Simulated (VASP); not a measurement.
Te2Mo: single point with PBEsol+D3(BJ)

System: Te2Mo, a slab with vacuum.

```
Te Mo
1.0
     3.48128    0.00000    0.00000
    -1.74064    3.01487    0.00000
     0.00000    0.00000   23.22000
Te Mo
2 1
Direct
  0.66667 0.33333 0.32879
  0.66667 0.33333 0.48401
  0.33333 0.66667 0.40618
```

```
Program             : VASP 6.6.1
Task                : single point
Functional          : PBEsol
Dispersion          : D3(BJ)
Potentials or basis : VASP PAW PBE potentials, release 64 (Te, Mo_sv)
Cutoff              : 400 eV
k mesh              : 12 × 12 × 1
Occupations         : gaussian, width 0.04 eV
Spin                : no spin polarisation
```

```json
{
 "Largest force": "0.117 eV/Å",
 "Band gap on the k mesh": "1.22 eV",
 "Dispersion energy per atom": "-0.353 eV"
}
```

Forces on the atoms (eV/Å):
```
Te   0.000  0.000 -0.078
Te   0.000  0.000 -0.038
Mo   0.000  0.000  0.117
```

Levels at points of the mesh, in eV from the valence-band top:
| k point | band 10 | band 11 | band 12 | band 13 | band 14 | band 15 | band 16 | band 17 |
| --- | --- | --- | --- | --- | --- | --- | --- | --- |
| (0.00, 0.00, 0.00) | -1.64 | -0.82 | -0.82 | -0.58 | 3.32 | 3.32 | 3.63 | 3.63 |
| (0.50, 0.00, 0.00) | -2.31 | -1.70 | -0.79 | -0.17 | 1.56 | 1.86 | 3.40 | 3.87 |

Run time: 98 s on 1 thread of Intel Xeon 8481C (shared host), peak memory 0.31 GiB.

Caveat: the PAW data sets were made with another functional, which shifts forces and pressure a little; spin-orbit coupling is left out, which moves the levels of the heavy elements.
